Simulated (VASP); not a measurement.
A run of VASP 6.6.1:

The input INCAR:

```
SYSTEM = Cr
PREC = Accurate ; ENCUT = 520
EDIFF = 1E-6 ; ISMEAR = 1
SIGMA = 0.1 ; LREAL = .False.
LASPH = .True. ; NELM = 80
ALGO = Normal ; ISIF = 2
LWAVE = .False. ; LCHARG = .False.
GGA = CA ; NBANDS = 19
```

KPOINTS

```
regular mesh
0
Gamma
  18 18 18
  0 0 0
```

The input POSCAR:

```
Cr
1.0
    2.7881436496      0.0000000000      0.0000000000
    0.0000000000      2.7881436496      0.0000000000
    0.0000000000      0.0000000000      2.7881436496
Cr
2
Direct
    0.0000000000      0.0000000000      0.0000000000
    0.5000000000      0.5000000000      0.5000000000
```

Potentials or basis: VASP PAW LDA potentials, release 64 (Cr_pv).

Command:

```sh
$ cat potpaw_LDA.64/Cr_pv/POTCAR > POTCAR
$ mpirun -np 1 vasp_std > vasp.out
```

Hardware: 1 thread of Intel(R) Xeon(R) 6975P-C (Granite Rapids), on a shared host.

Problem. How long does it take, and how much memory?

Solution. It took 23 s on 1 thread of Intel(R) Xeon(R) 6975P-C (Granite Rapids) (shared host), peak memory 0.18 GiB. Counts: scf iterations 12, k points 220.
